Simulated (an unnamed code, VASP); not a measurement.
One calculation of Zr2HS4, two programs

INCAR

```
PREC = Accurate
ENCUT = 400
EDIFF = 1E-6
ISMEAR = 0
SIGMA = 0.05
LREAL = False
LASPH = True
NELM = 120
ALGO = Normal
ISIF = 2
LWAVE = False
LCHARG = False
LDIPOL = True
IDIPOL = 3
DIPOL = 0.5 0.5 0.276
GGA = PE
IVDW = 12
NBANDS = 62
GGA_COMPAT = False
NELMDL = -8
```

File KPOINTS:

```
regular mesh
0
Gamma
  6 6 1
```

POSCAR

```
Zr2HS4
1.0
    7.2976778227      0.0000000000      0.0000000000
   -3.6488389114      6.3199743831      0.0000000000
    0.0000000000      0.0000000000     20.9171506047
S Zr H
8 4 2
Direct
    0.3333333333      0.1666666667      0.1912306354
    0.3333333333      0.6666666667      0.1912306354
    0.8333333333      0.1666666667      0.1912306354
    0.8333333333      0.6666666667      0.1912306354
    0.1666666667      0.3333333333      0.3306927762
    0.1666666667      0.8333333333      0.3306927762
    0.6666666667      0.3333333333      0.3306927762
    0.6666666667      0.8333333333      0.3306927762
    0.0000000000      0.0000000000      0.2609617058
    0.0000000000      0.5000000000      0.2609617058
    0.5000000000      0.0000000000      0.2609617058
    0.5000000000      0.5000000000      0.2609617058
    0.2601922141      0.7398077859      0.3675046736
    0.4064744526      0.5935255474      0.3675046736
```

Input for the unnamed code:

```yaml
crystal:
  lattice:
    - [7.2976778227, 0.0, 0.0]
    - [-3.6488389114, 6.3199743831, 0.0]
    - [0.0, 0.0, 20.9171506047]
  atoms:
    - { symbol: S, position: [0.3333333333, 0.1666666667, 0.1912306354] }
    - { symbol: S, position: [0.3333333333, 0.6666666667, 0.1912306354] }
    - { symbol: S, position: [0.8333333333, 0.1666666667, 0.1912306354] }
    - { symbol: S, position: [0.8333333333, 0.6666666667, 0.1912306354] }
    - { symbol: Zr, position: [0.0, 0.0, 0.2609617058] }
    - { symbol: Zr, position: [0.0, 0.5, 0.2609617058] }
    - { symbol: Zr, position: [0.5, 0.0, 0.2609617058] }
    - { symbol: Zr, position: [0.5, 0.5, 0.2609617058] }
    - { symbol: S, position: [0.1666666667, 0.3333333333, 0.3306927762] }
    - { symbol: S, position: [0.1666666667, 0.8333333333, 0.3306927762] }
    - { symbol: S, position: [0.6666666667, 0.3333333333, 0.3306927762] }
    - { symbol: S, position: [0.6666666667, 0.8333333333, 0.3306927762] }
    - { symbol: H, position: [0.2601922141, 0.7398077859, 0.3675046736] }
    - { symbol: H, position: [0.4064744526, 0.5935255474, 0.3675046736] }
basis:
  ecutwfc: 420
kpoints:
  mp_grid: { grid: [6, 6, 1] }
hamiltonian:
  xc: pbe
  pseudopotentials: { kind: paw, paw: { folder: soft_1 } }
  dispersion: d3bj
scf:
  occupations: { method: gaussian, width: 0.05 }
output:
  forces: true
  eigenvalues: true
efield:
  axis: 3
  dipole_correction: true
  ramp_width: 0.04
```

Alike in both runs: task single point; functional PBE; dispersion D3(BJ); k mesh 6 × 6 × 1; occupations gaussian, width 0.05 eV; no spin polarisation.

```csv
,VASP,unnamed code
version,VASP 6.6.1,unnamed code
potentials or method,"VASP PAW PBE potentials, release 64 (S, Zr_sv, H)","scalar-relativistic, plane waves, PAW"
plane-wave cutoff (eV),400,420
valence electrons in the cell,98,98
```

```tsv
	VASP	unnamed code	unnamed code less VASP
gap on the k mesh at the Fermi level (eV)	none	none	-
rms of the force components (eV/Å)	0.532	0.528	-0.0045
```

A gap of «none» marks a metal or a gap that the smearing closes.

Run times:

- unnamed code: 53 s of wall time on 2 threads of an Arm Neoverse V1, started by `dft run input.yaml --threads 2 --pin off --max-ram 6144MiB --backend cpu --events-out ev --progress --plain --runs-dir out`.

Each run was timed once on a host shared with other jobs, which can slow it. A run may also have computed things that aren't shown. The unnamed code was a development build.
